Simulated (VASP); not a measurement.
HgTe, 6 atoms in the cell. The structure is trigonal, space group P3_121 (No. 152). The conventional cell has a = 4.769 Å, b = 4.769 Å, c = 10.293 Å, α = 90.00°, β = 90.00°, γ = 120.00°. Within 3.6 Å of Hg (site symmetry 2) lie 4 Te at 2.70 to 3.45 Å. Within 3.6 Å of Te (site symmetry 2) lie 4 Hg at 2.70 to 3.45 Å.  This cell differs from its parent crystal: biaxial strain in the a-b plane: +2.0 %, then relaxed in part.

```yaml
Program: VASP 6.6.1
Task: single point
Functional: r2SCAN
Potentials_or_basis: VASP PAW PBE potentials, release 64 (Hg, Te)
Cutoff: 520 eV
k_mesh: 6 × 6 × 4
Occupations: gaussian, width 0.02 eV
Spin: no spin polarisation
Dipole_correction: no
Further_INCAR_settings: ALGO = Normal; EDIFF = 1e-07; NBANDS = 36
```

Potentials or basis: VASP PAW PBE potentials, release 64 (Hg, Te).

Launch:

```sh
$ cat potpaw_PBE.64/Hg/POTCAR potpaw_PBE.64/Te/POTCAR > POTCAR
$ cp INCAR.step1 INCAR
$ mpirun -np 1 vasp_std > vasp.out
$ cp INCAR.step2 INCAR
$ mpirun -np 1 vasp_std > vasp.out
```

Hardware: 1 thread of Intel(R) Xeon(R) Platinum 8488C (Sapphire Rapids), with other jobs on the host.

Problem. How long does it take, and how much memory?

Solution. Run time: 7.2 min on 1 thread of Intel(R) Xeon(R) Platinum 8488C (Sapphire Rapids), on a shared host, peak memory 0.43 GiB. Counts: k points 24.
